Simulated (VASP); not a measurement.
Here is a VASP 6.6.1 calculation.

File INCAR:

```
SYSTEM = Fe
PREC = Accurate
ENCUT = 520
EDIFF = 1E-6
ISMEAR = -1
SIGMA = 0.1
LREAL = .False.
LASPH = .True.
NELM = 80
ALGO = Normal
ISIF = 2
LWAVE = .False.
LCHARG = .False.
GGA = PS
NBANDS = 15
```

KPOINTS

```
Automatic mesh
0
Gamma
  17 17 9
  0 0 0
```

The input POSCAR:

```
Fe
1.0
    2.4931326781      0.0000000000      0.0000000000
   -1.2465663391      2.1591162342      0.0000000000
    0.0000000000      0.0000000000      3.9426973207
Fe
2
Direct
    0.3333333333      0.6666666667      0.2500000000
    0.6666666667      0.3333333333      0.7500000000
```

Potentials or basis: VASP PAW PBE potentials, release 64 (Fe).

Launch:

```console
$ cat potpaw_PBE.64/Fe/POTCAR > POTCAR
$ mpirun -np 1 vasp_std > vasp.out
```

Problem. What does it give for the band gap on the k mesh?

Solution. Zero (band 8 reaches 7.13 eV, above the bottom of band 9 at 5.36 eV).

Problem. What does it give for the pressure?

Solution. -20.9 GPa.

Stress tensor (GPa, compression positive):
```
-20.69   0.00   0.00
  0.00 -20.69   0.00
  0.00   0.00 -21.45
```

Caveat: the PAW data sets were made with another functional, which shifts forces and pressure a little; the run has no spin polarisation. Spin polarisation is off, so any magnetic state and its effect on volume and gap are missing.

The PBEsol single point behind this (2 atoms in its input) needed 92 s of wall time on one MPI rank of AMD EPYC 7R13. The host was shared, so the time is rough.
